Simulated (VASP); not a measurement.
The system is HfO2.

```
CELL_PARAMETERS angstrom
0.00000 2.55750 2.55750
2.55750 0.00000 2.55750
2.55750 2.55750 0.00000
ATOMIC_POSITIONS crystal
Hf 0.00000 0.00000 0.00000
O 0.25000 0.25000 0.25000
O 0.75000 0.75000 0.75000
```

Base run:

- Program: VASP 6.6.1
- Functional: PBE
- Potentials or basis: VASP PAW PBE potentials, release 64 (Hf_pv, O)
- Cutoff: 520 eV
- k mesh: 10 × 10 × 10
- Occupations: methfessel-paxton, width 0.025 eV
- Spin: no spin polarisation

Its results: band gap on the k mesh 3.73 eV; pressure -6.0 GPa.

Q: The run is repeated on the same cell with these changes: functional from PBE to r2SCAN; cutoff from 520 eV to 580 eV; occupations from methfessel-paxton, width 0.025 eV to fermi-dirac, width 0.02 eV. What comes out?

A: Band gap on the k mesh 4.22 eV; pressure -12.1 GPa.

Caveats: the cell stands under tension; spin-orbit coupling is left out, which moves the levels of the heavy elements; the PAW data sets were made with another functional, which shifts forces and pressure a little (at least some runs).

A k mesh can miss the band edges.

Run times: of two timed runs behind this (inputs of 3 atoms), the shorter took 29 s of wall time and the longer 3.1 min, on one MPI rank of Intel Xeon (Emerald Rapids) or Intel Xeon 8481C. Launch command: `mpirun -np 1 vasp_std > vasp.out`. The hosts were shared with other jobs.
